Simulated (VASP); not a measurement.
**Fe2I: single point with PBE**

Fe2I:

```xyz
3
Lattice="4.0973 0.0000 0.0000 -2.0487 3.5484 0.0000 0.0000 0.0000 3.8011" Properties=species:S:1:pos:R:3 pbc="T T T"
Fe    0.0000    2.3656    1.9005
Fe    2.0487    1.1828    1.9005
I     0.0000    0.0000    0.0000
```

```json
{
 "Program": "VASP 6.6.1",
 "Task": "single point",
 "Functional": "PBE",
 "Potentials or basis": "VASP PAW PBE potentials, release 64 (Fe, I)",
 "Cutoff": "520 eV",
 "k mesh": "12 × 12 × 12",
 "Occupations": "gaussian, width 0.1 eV",
 "Spin": "collinear spin, ferromagnetic start",
 "Starting moments": "[2.76, 2.76, 0.0] μB",
 "Dipole correction": "no",
 "Further INCAR settings": "ALGO = Normal; EDIFF = 1e-06; NBANDS = 22"
}
```

The pressure is -0.1 GPa, the net moment is 5.28 μB per cell and the site moments are Fe +2.54; I +0.09 μB. The valence electrons inside the program's atomic spheres are Fe 7.06; I 4.21.

Levels at points of the mesh, in eV from the Fermi level:
Spin up:
```
           k point  band 11  band 12  band 13  band 14  band 15  band 16  band 17  band 18
(0.00, 0.00, 0.00)    -2.01    -1.64    -1.64    -0.77    -0.77     3.53     3.53     4.26
(0.50, 0.00, 0.00)    -1.35    -0.87    -0.72    -0.64    -0.12     4.03     4.51     4.54
(0.00, 0.00, 0.50)    -2.33    -1.53    -0.52    -0.52     1.46     2.58     6.24     6.24
(0.50, 0.00, 0.50)    -1.42    -1.41    -0.95    -0.85    -0.08     2.04     2.10     4.06
```
Spin down:
```
           k point  band 5  band 6  band 7  band 8  band 9  band 10  band 11  band 12  band 13  band 14
(0.00, 0.00, 0.00)   -2.64   -0.95   -0.60   -0.60   -0.52    -0.52     0.58     0.91     0.91     0.97
(0.50, 0.00, 0.00)   -2.10   -1.10   -0.98   -0.95   -0.30     0.29     0.57     1.13     1.35     1.45
(0.00, 0.00, 0.50)   -1.11   -1.11   -0.87   -0.87   -0.40    -0.40    -0.23     1.32     1.77     1.83
(0.50, 0.00, 0.50)   -2.85   -1.52   -1.08   -0.37    0.56     0.89     0.96     1.12     1.24     1.49
```

Wall time 2.6 min on 1 thread of Intel(R) Xeon(R) 6975P-C (Granite Rapids), with other jobs on the host, peak memory 0.36 GiB.

Caveat: spin-orbit coupling is left out, which moves the levels of the heavy elements.
